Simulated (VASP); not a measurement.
# SnSe (Pnma) in VASP: a series of runs

Runs on SnSe. Level: PBE. Tasks: single point.

All numbers are computed with VASP 6.6.1; they aren't measurements. Logs are shortened: lines on timing, memory, paths and dates and some standing lists are left out, and cuts for length are marked.

**The experiment to reproduce.**

From “Linear dichroism of the optical properties of SnS and SnSe van der Waals crystals”, 2024, arxiv:2409.17412, for a bulk crystal of SnSe at 20 K: band gap 0.99 eV (indirect).

The runs below are set against these values where they give the same quantity.

## Step 1: The cell of the first run

It takes space group Pnma (No. 62, orthorhombic). The conventional cell has a = 11.538 Å, b = 4.178 Å, c = 4.419 Å, α = 90.00°, β = 90.00°, γ = 90.00°. Within 3.7 Å of Sn (site symmetry m) lie 6 Se at 2.77 to 3.44 Å and 2 Sn at 3.55 Å. Se (site symmetry m) has 6 Sn at 2.77 to 3.44 Å within 3.7 Å.

## Step 2: Single point, PBE (26.63 Å³/atom)

Input file INCAR:

```
  ALGO = Normal
  EDIFF = 1E-7
  ENCUT = 520
  GGA = PE
  ISIF = 2
  ISMEAR = 0
  KPAR = 2
  LASPH = True
  LCHARG = False
  LREAL = False
  LWAVE = False
  NBANDS = 50
  NELM = 80
  PREC = Accurate
  SIGMA = 0.02
```

Input file KPOINTS:

```
k-points
0
Gamma
  4 6 6
```

Input file POSCAR:

```
SnSe
1.0
   11.5378687204      0.0000000000      0.0000000000
    0.0000000000      4.1778146553      0.0000000000
    0.0000000000      0.0000000000      4.4189405165
Sn Se
4 4
Direct
    0.1184329813      0.2500000000      0.1004454184
    0.3815670187      0.7500000000      0.6004454184
    0.6184329813      0.2500000000      0.3995545816
    0.8815670187      0.7500000000      0.8995545816
    0.3569016242      0.2500000000      0.0235129995
    0.1430983758      0.7500000000      0.5235129995
    0.8569016242      0.2500000000      0.4764870005
    0.6430983758      0.7500000000      0.9764870005
```

Potentials or basis: VASP PAW PBE potentials, release 64 (Sn_d, Se).

On the command line:

```sh
> cat potpaw_PBE.64/Sn_d/POTCAR potpaw_PBE.64/Se/POTCAR > POTCAR
> mpirun -np 2 vasp_std > vasp.out
```

OUTCAR:

```text
EDIFF = 1E-7
   ENCUT = 520
   GGA = PE
   ISIF = 2
   ISMEAR = 0
   LASPH = True
   LREAL = False
   NELM = 80
   PREC = Accurate

 ion  position               nearest neighbor table
   1  0.118  0.250  0.100-   5 2.77   6 2.82   6 2.82   4 3.55   4 3.55
   2  0.382  0.750  0.600-   6 2.77   5 2.82   5 2.82   3 3.55   3 3.55
   3  0.618  0.250  0.400-   7 2.77   8 2.82   8 2.82   2 3.55   2 3.55
   4  0.882  0.750  0.900-   8 2.77   7 2.82   7 2.82   1 3.55   1 3.55
   5  0.357  0.250  0.024-   1 2.77   2 2.82   2 2.82
   6  0.143  0.750  0.524-   2 2.77   1 2.82   1 2.82
   7  0.857  0.250  0.476-   3 2.77   4 2.82   4 2.82
   8  0.643  0.750  0.976-   4 2.77   3 2.82   3 2.82

  LATTYP: Found a simple orthorhombic cell.
 ALAT       =     4.1778146553
 B/A-ratio  =     1.0577157871
 C/A-ratio  =     2.7616995181

  Lattice vectors:

 A1 = (   0.0000000000,   4.1778146553,   0.0000000000)
 A2 = (   0.0000000000,   0.0000000000,   4.4189405165)
 A3 = (  11.5378687204,   0.0000000000,   0.0000000000)

Analysis of symmetry for initial positions (statically):
=====================================================================
 Subroutine PRICEL returns:
 Original cell was already a primitive cell.

 Routine SETGRP: Setting up the symmetry group for a
 simple orthorhombic supercell.

 Subroutine GETGRP returns: Found  8 space group operations
 (whereof  2 operations were pure point group operations)
 out of a pool of  8 trial point group operations.

The static configuration has the point symmetry S_2 .
 The point group associated with its full space group is D_2h.

Analysis of symmetry for dynamics (positions and initial velocities):
=====================================================================
 Subroutine PRICEL returns:
 Original cell was already a primitive cell.

 Routine SETGRP: Setting up the symmetry group for a
 simple orthorhombic supercell.

 Subroutine GETGRP returns: Found  8 space group operations
 (whereof  2 operations were pure point group operations)
 out of a pool of  8 trial point group operations.

The dynamic configuration has the point symmetry S_2 .
 The point group associated with its full space group is D_2h.

 Subroutine INISYM returns: Found  8 space group operations
 (whereof  2 operations are pure point group operations),
 and found     1 'primitive' translations

----------------------------------------------------------------------------------------

                                     Primitive cell

  volume of cell :     213.0065

  direct lattice vectors                    reciprocal lattice vectors
    11.537868720  0.000000000  0.000000000     0.086671120  0.000000000  0.000000000
     0.000000000  4.177814655  0.000000000     0.000000000  0.239359589  0.000000000
     0.000000000  0.000000000  4.418940517     0.000000000  0.000000000  0.226298588

  length of vectors
    11.537868720  4.177814655  4.418940517     0.086671120  0.239359589  0.226298588

  position of ions in fractional coordinates (direct lattice)
     0.118432981  0.250000000  0.100445418
     0.381567019  0.750000000  0.600445418
     0.618432981  0.250000000  0.399554582
     0.881567019  0.750000000  0.899554582
     0.356901624  0.250000000  0.023512999
     0.143098376  0.750000000  0.523512999
     0.856901624  0.250000000  0.476487001
     0.643098376  0.750000000  0.976487001

  ion indices of the primitive-cell ions
   primitive index   ion index
                 1           1
                 2           2
                 3           3
                 4           4
                 5           5
                 6           6
                 7           7
                 8           8

----------------------------------------------------------------------------------------

 KPOINTS: k-points

Automatic generation of k-mesh.
 Grid dimensions read from file:
 generate k-points for:    4    6    6

 Generating k-lattice:

  Cartesian coordinates                     Fractional coordinates (reciprocal lattice)
     0.021667780  0.000000000  0.000000000     0.250000000  0.000000000  0.000000000
     0.000000000  0.039893265  0.000000000     0.000000000  0.166666667  0.000000000
     0.000000000  0.000000000  0.037716431     0.000000000  0.000000000  0.166666667

  Length of vectors
     0.021667780  0.039893265  0.037716431

  Shift w.r.t. Gamma in fractional coordinates (k-lattice)
     0.000000000  0.000000000  0.000000000

 Subroutine IBZKPT returns following result:
 ===========================================

 Found     48 irreducible k-points:

 Following reciprocal coordinates:
            Coordinates               Weight
  0.000000  0.000000  0.000000      1.000000
  0.250000  0.000000  0.000000      2.000000
  0.500000  0.000000  0.000000      1.000000
  0.000000  0.166667  0.000000      2.000000
  0.250000  0.166667  0.000000      4.000000
  0.500000  0.166667  0.000000      2.000000
[... 16 lines left out ...]
  0.250000  0.500000  0.166667      4.000000
  0.500000  0.500000  0.166667      2.000000
 [... further k-points ...]
   k-points           NKPTS =     48   k-points in BZ     NKDIM =     48   number of bands    NBANDS=     50
   number of dos      NEDOS =    301   number of ions     NIONS =      8
   total plane-waves  NPLWV = 103680
   dimension x,y,z NGX =    90 NGY =   32 NGZ =   36
   dimension x,y,z NGXF=   180 NGYF=   64 NGZF=   72
   ions per type =               4   4
   NGX,Y,Z   is equivalent  to a cutoff of  12.97, 12.73, 13.54 a.u.
   NGXF,Y,Z  is equivalent  to a cutoff of  25.94, 25.47, 27.09 a.u.
 SYSTEM =  unknown system
   PREC   = accura    normal or accurate (medium, high low for compatibility)
   ISTART =      0    job   : 0-new  1-cont  2-samecut
   ICHARG =      2    charge: 1-file 2-atom 10-const
   ISPIN  =      1    spin polarized calculation?
   LNONCOLLINEAR =      F non collinear calculations
   LSORBIT =      F    spin-orbit coupling
   LASPH  =      T    aspherical Exc in radial PAW
   ENCUT  =  520.0 eV  38.22 Ry    6.18 a.u.  21.45  7.77  8.22*2*pi/ulx,y,z
   NELM   =     80;   NELMIN=  2; NELMDL= -5     # of ELM steps
   EDIFF  = 0.1E-06   stopping-criterion for ELM
   LREAL  =      F    real-space projection
   EDIFFG = 0.1E-05   stopping-criterion for IOM
   NSW    =      0    number of steps for IOM
   IBRION =     -1    ionic relax: 0-MD 1-quasi-New 2-CG
   NFREE  =      0    steps in history (QN), initial steepest desc. (CG)
   ISIF   =      2    stress and relaxation
   ISYM   =      2    0-nonsym 1-usesym 2-fastsym
   POTIM  = 0.5000    time-step for ionic-motion
   TEBEG  =    0.0;   TEEND  =   0.0 temperature during run
   PSTRESS=    0.0 pullay stress
   NELECT =      80.0000    total number of electrons
   NUPDOWN=      -1.0000    fix difference up-down
   EMIN   =  10.00;   EMAX   =-10.00  energy-range for DOS
   EFERMI =   0.00;   METHOD = LEGACY
   ISMEAR =     0;   SIGMA  =   0.02  broadening in eV -4-tet -1-fermi 0-gaus
   EFERMI_NEDOS =   21; number of points for ismear=-14 and -15
   IALGO  =     38    algorithm
   IMIX   =      4    mixing-type and parameters
     AMIX     =   0.40;   BMIX     =  1.00
     AMIX_MAG =   1.60;   BMIX_MAG =  1.00
  volume/ion in A,a.u.               =      26.63       179.68
  Fermi-wavevector in a.u.,A,eV,Ry     =   1.181156  2.232061 18.981883  1.395129
  Thomas-Fermi vector in A             =   2.317435
   LORBIT       =      0    0 simple, 1 ext, 2 COOP (PROOUT), +10 PAW based schemes
   GGA     = PE    functional components
   LHFCALC =     F    Hartree Fock is set to
   AEXX    =    0.0000 exact exchange contribution
   IVDW    =     0    specifies the selected vdW correction
   LEPSILON=     F    determine dielectric tensor
   LRPA    =     F    only Hartree local field effects (RPA)
 non-spin polarized calculation
 Gauss-broadening in eV      SIGMA  =   0.02
  energy-cutoff  :      520.00
  volume of cell :      213.01
 maximum number of plane-waves:      5778
 NGX is ok and might be reduce to    90

 number of electron      79.9999987 magnetization

 Free energy of the ion-electron system (eV)
  ---------------------------------------------------
  ext. energy  EPLUGINS =         0.00000000
  ---------------------------------------------------
  free energy    TOTEN  =       -32.82249749 eV

  energy without entropy =      -32.82249749  energy(sigma->0) =      -32.82249749

 E-fermi :   5.6186     XC(G=0):  -9.7219

 val. band max:        5.5074171060   @ k =   0.0000   0.0000   0.3333
 cond. band min:       5.9802373959   @ k =   0.0000   0.3333   0.0000
 fundamental gap:      0.4728202899
 Fermi energy:         5.6186225530

 k-point     1 :       0.0000    0.0000    0.0000
  band No.  band energies     occupation
      1     -15.8816      2.00000
      2     -15.8697      2.00000
      3     -15.8677      2.00000
      4     -15.8644      2.00000
      5     -15.8637      2.00000
      6     -15.8603      2.00000
[... 42 lines left out ...]
     49      10.1374      0.00000
     50      10.1856      0.00000

 k-point     2 :       0.2500    0.0000    0.0000
  band No.  band energies     occupation
      1     -15.8802      2.00000
      2     -15.8717      2.00000
      3     -15.8677      2.00000
      4     -15.8651      2.00000
      5     -15.8634      2.00000
      6     -15.8612      2.00000
[... 42 lines left out ...]
     49      10.2959      0.00000
     50      10.4335      0.00000

 k-point     3 :       0.5000    0.0000    0.0000
  band No.  band energies     occupation
      1     -15.8763      2.00000
      2     -15.8763      2.00000
      3     -15.8665      2.00000
      4     -15.8665      2.00000
      5     -15.8625      2.00000
      6     -15.8625      2.00000
[... 1102 lines left out ...]
     49       9.5425      0.00000
     50       9.5472      0.00000

 k-point    24 :       0.5000    0.5000    0.1667
  band No.  band energies     occupation
      1     -15.8748      2.00000
      2     -15.8748      2.00000
      3     -15.8748      2.00000
      4     -15.8748      2.00000
      5     -15.8554      2.00000
      6     -15.8554      2.00000
[... 42 lines left out ...]
     49       9.5307      0.00000
     50       9.5307      0.00000

 [... further k-points ...]

------------------------ aborting loop because EDIFF is reached ----------------------------------------

  FORCE on cell =-STRESS in cart. coord.  units (eV):
  Direction    XX          YY          ZZ          XY          YZ          ZX
  --------------------------------------------------------------------------------------
  -------------------------------------------------------------------------------------
  Total        2.4081519      2.3928275      2.3794044      0.0000000      0.0000000      0.0000000
  in kB       18.1134653     17.9981994     17.8972347      0.0000000      0.0000000      0.0000000
  external PRESSURE =      18.0029665 kB  Pullay stress =       0.0000000 kB

 VOLUME and BASIS-vectors are now :
 -----------------------------------------------------------------------------
  energy-cutoff  :      520.00
  volume of cell :      213.01
      direct lattice vectors                 reciprocal lattice vectors
    11.537868720  0.000000000  0.000000000     0.086671120  0.000000000  0.000000000
     0.000000000  4.177814655  0.000000000     0.000000000  0.239359589  0.000000000
     0.000000000  0.000000000  4.418940517     0.000000000  0.000000000  0.226298588

 POSITION                                       TOTAL-FORCE (eV/Angst)
 -----------------------------------------------------------------------------------
      1.36646      1.04445      0.44386        -0.011040      0.000000     -0.010510
      4.40247      3.13336      2.65333         0.011040      0.000000     -0.010510
      7.13540      1.04445      1.76561        -0.011040     -0.000000      0.010510
     10.17140      3.13336      3.97508         0.011040     -0.000000      0.010510
      4.11788      1.04445      0.10390         0.007924     -0.000000      0.009540
      1.65105      3.13336      2.31337        -0.007924     -0.000000      0.009540
      9.88682      1.04445      2.10557         0.007924      0.000000     -0.009540
      7.41998      3.13336      4.31504        -0.007924     -0.000000     -0.009540
 -----------------------------------------------------------------------------------
    total drift:                               -0.000000     -0.000000      0.000000

  FREE ENERGIE OF THE ION-ELECTRON SYSTEM (eV)
  ---------------------------------------------------
  free  energy   TOTEN  =       -32.8224974859 eV

  energy  without entropy=      -32.8224974859  energy(sigma->0) =      -32.82249749
```

Run time: 2.1 min. Hardware: 2 MPI ranks of Intel Xeon 6975P-C (Granite Rapids), shared host; peak memory 0.56 GiB.

What came out:

| Property | Result |
| --- | --- |
| Free energy | -32.8225 eV |
| Pressure | 1.8 GPa |
| Largest force | 0.015 eV/Å |
| Band gap on the k mesh | 0.47 eV (least direct gap 0.62 eV) |

Forces in eV/Å, atoms in the order of the input:
```
Sn  -0.011  0.000 -0.011
Sn   0.011  0.000 -0.011
Sn  -0.011  0.000  0.011
Sn   0.011  0.000  0.011
Se   0.008  0.000  0.010
Se  -0.008  0.000  0.010
Se   0.008  0.000 -0.010
Se  -0.008  0.000 -0.010
```

Caveat: semilocal functionals underestimate gaps, and a narrow one can read as zero; spin-orbit coupling is left out, which moves the levels of the heavy elements.

## Step 3: Single point, PBE (27.48 Å³/atom)

This run uses another cell than the first one, of 27.48 Å³/atom.

Input file INCAR:

```
SYSTEM = SnSe
PREC     = Accurate       ! precision mode
ENCUT    = 520            ! plane-wave cutoff, eV
EDIFF    = 1E-7           ! SCF threshold, eV
ISMEAR   = 0              ! smearing method
SIGMA    = 0.02           ! smearing width, eV
LREAL    = .FALSE.        ! projectors in reciprocal space
LASPH    = .TRUE.         ! aspherical terms in the spheres
NELM     = 60             ! most SCF steps
ALGO     = Normal         ! electronic algorithm
ISIF     = 2              ! what is computed and relaxed
LWAVE    = .FALSE.        ! write WAVECAR
LCHARG   = .FALSE.        ! write CHGCAR
GGA      = PE             ! functional
NBANDS   = 50             ! bands
KPAR     = 2
```

Input file KPOINTS:

```
regular mesh
0
G
  4 6 6
  0 0 0
```

Input file POSCAR:

```
SnSe
1.0
   11.6329207469      0.0000000000      0.0000000000
    0.0000000000      4.1797150033      0.0000000000
    0.0000000000      0.0000000000      4.5206549420
Sn Se
4 4
Direct
    0.1189729991      0.2500000000      0.1131732387
    0.3810270009      0.7500000000      0.6131732387
    0.6189729991      0.2500000000      0.3868267613
    0.8810270009      0.7500000000      0.8868267613
    0.3557601798      0.2500000000      0.0249233151
    0.1442398202      0.7500000000      0.5249233151
    0.8557601798      0.2500000000      0.4750766849
    0.6442398202      0.7500000000      0.9750766849
```

Potentials or basis: VASP PAW PBE potentials, release 64 (Sn_d, Se).

On the command line:

```sh
> cat potpaw_PBE.64/Sn_d/POTCAR potpaw_PBE.64/Se/POTCAR > POTCAR
> mpirun -np 2 vasp_std > vasp.out
```

It took 2.2 min on 2 MPI ranks of Intel Xeon 6975P-C (Granite Rapids), shared host; peak memory 0.57 GiB.

The run converged. Its results:

```yaml
Free_energy: -32.8746 eV
Pressure: 0.8 GPa
Largest_force: 0.016 eV/Å
Band_gap_on_the_k_mesh: 0.53 eV (least direct gap 0.76 eV)
```

Forces on the atoms (eV/Å):
```
Sn  -0.010  0.000 -0.012
Sn   0.010  0.000 -0.012
Sn  -0.010  0.000  0.012
Sn   0.010  0.000  0.012
Se   0.010  0.000  0.007
Se  -0.010  0.000  0.007
Se   0.010  0.000 -0.007
Se  -0.010  0.000 -0.007
```

Stress tensor (GPa, compression positive):
```
0.89 0.00 0.00
0.00 0.87 0.00
0.00 0.00 0.73
```

Levels at points of the mesh, in eV from the valence-band top:
```csv
k point,band 37,band 38,band 39,band 40,band 41,band 42,band 43,band 44
"(0.00, 0.00, 0.00)",-1.53,-1.15,-0.72,-0.52,0.73,2.76,2.98,3.01
"(0.50, 0.00, 0.00)",-1.78,-1.78,-0.55,-0.55,2.52,2.52,2.65,2.65
"(0.00, 0.50, 0.00)",-0.95,-0.95,-0.84,-0.84,1.03,1.03,1.23,1.23
"(0.50, 0.50, 0.00)",-1.03,-1.03,-1.03,-1.03,1.38,1.38,1.38,1.38
"(0.00, 0.00, 0.50)",-0.79,-0.79,-0.24,-0.24,1.23,1.23,1.63,1.63
"(0.50, 0.00, 0.50)",-0.47,-0.47,-0.26,-0.26,1.20,1.20,1.68,1.68
"(0.00, 0.50, 0.50)",-2.26,-2.26,-1.35,-1.35,2.58,2.58,3.01,3.01
"(0.50, 0.50, 0.50)",-1.51,-1.51,-1.51,-1.51,2.47,2.47,2.47,2.47
```

Caveat: semilocal functionals underestimate gaps, and a narrow one can read as zero; spin-orbit coupling is left out, which moves the levels of the heavy elements. A k mesh can miss the band edges.

(Part 1 of 2 ends here.)
